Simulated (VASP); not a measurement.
MnS:

```xyz
2
Lattice="0.0000 2.6045 2.6045 2.6045 0.0000 2.6045 2.6045 2.6045 0.0000" Properties=species:S:1:pos:R:3 pbc="T T T"
Mn    0.0000    0.0000    0.0000
S     2.6045    2.6045    2.6045
```

```yaml
Program: VASP 6.6.1
Task: relaxation of cell and atoms
Functional: PBE
Dispersion: D4
Potentials_or_basis: VASP PAW PBE potentials, release 64 (Mn_pv, S)
Cutoff: 600 eV
k_mesh: 9 × 9 × 9
Occupations: fermi-dirac, width 0.05 eV
Spin: collinear spin, ferromagnetic start
Starting_moments: "[4.0, 0.0] μB"
```

At the start: pressure -6.3 GPa; volume 17.67 Å³/atom.

Problem. How do energy, volume and symmetry change on relaxing?

Solution. Over 5 steps the energy falls by 45.9 meV/atom and the volume is 15.21 Å³/atom (-13.9 %); space group Fm-3m (No. 225, to 0.1 Å) before and after; moment 4.12 μB per cell.

The path:
```
step  energy change (eV)  largest force (eV/Å)  pressure (GPa)  volume (Å³)
   1              0.0000                0.0000           -6.26        35.33
   2             -0.0848                0.0000           -1.69        31.92
   3             -0.0915                0.0000           -0.31        30.78
   4             -0.0918                0.0000           -0.11        30.54
   5             -0.0919                0.0000            0.04        30.41
```

Final structure:
```yaml
crystal:
  lattice:
    - [0.00000, 2.47747, 2.47747]
    - [2.47747, 0.00000, 2.47747]
    - [2.47747, 2.47747, 0.00000]
  atoms:
    - { symbol: Mn, position: [0.00000, 0.00000, 0.00000] }
    - { symbol: S, position: [0.50000, 0.50000, 0.50000] }
```

Caveat: a cell with one magnetic atom can't hold antiferromagnetic order, which such compounds often take.

Time and hardware: the PBE+D4 cell relaxation behind this (2 atoms in its input) needed 5.7 min of wall time on one MPI rank of virtual AMD Turin. The command was `mpirun -np 1 vasp_std > vasp.out`. The host was shared with other jobs, which can slow a run.
